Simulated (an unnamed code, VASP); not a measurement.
## CsIr2 in VASP and in the unnamed code

```
Cs Ir
1.0
    -3.74876    3.74876    2.94022
     3.74876   -3.74876    2.94022
     3.74876    3.74876   -2.94022
Cs Ir
2 4
Direct
  0.25000 0.25000 0.00000
  0.75000 0.75000 0.00000
  0.60916 0.10916 0.71831
  0.10916 0.39084 0.50000
  0.39084 0.89084 0.28169
  0.89084 0.60916 0.50000
```

Alike in both runs: functional PBE; k mesh 4 × 4 × 4; occupations gaussian, width 0.1 eV; no spin polarisation.

The unnamed code relaxed the structure, and its values are those at the end. VASP's run is a single point on that final structure, the one shown.

```csv
,VASP,unnamed code
version,VASP 6.6.1,unnamed code
potentials or method,"VASP PAW PBE potentials, release 64 (Cs_sv, Ir)","scalar-relativistic, plane waves, PAW"
plane-wave cutoff (eV),520,420
valence electrons in the cell,54,86
```

The unnamed code gave:

| Item | Value |
| --- | --- |
| gap on the k mesh at the Fermi level (eV) | none |
| pressure (GPa) | 0.3 |
| rms of the force components (eV/Å) | 0.010 |

Question: Which values does VASP return?

Answer: gap on the k mesh at the Fermi level (eV): none; pressure (GPa): 0.7; rms of the force components (eV/Å): 0.016.

A gap of «none» marks a metal or a gap that the smearing closes. VASP's potentials hold 54 valence electrons a cell and the unnamed code's 86, so a difference there can come from the potentials and not from the codes.

Spin-orbit coupling is off throughout.

Time and hardware:

- unnamed code: 67 s of wall time on 1 thread of an Arm Neoverse V2, started by `dft run input.yaml --threads 1 --pin off --max-ram 2560MiB --backend cpu --events-out ev --progress --plain --runs-dir out`.

Each run was timed once on a shared host, so it is rough. The unnamed code's time covers its whole relaxation, of 11 steps. The unnamed code was a development build. These times show the scale of the cost.
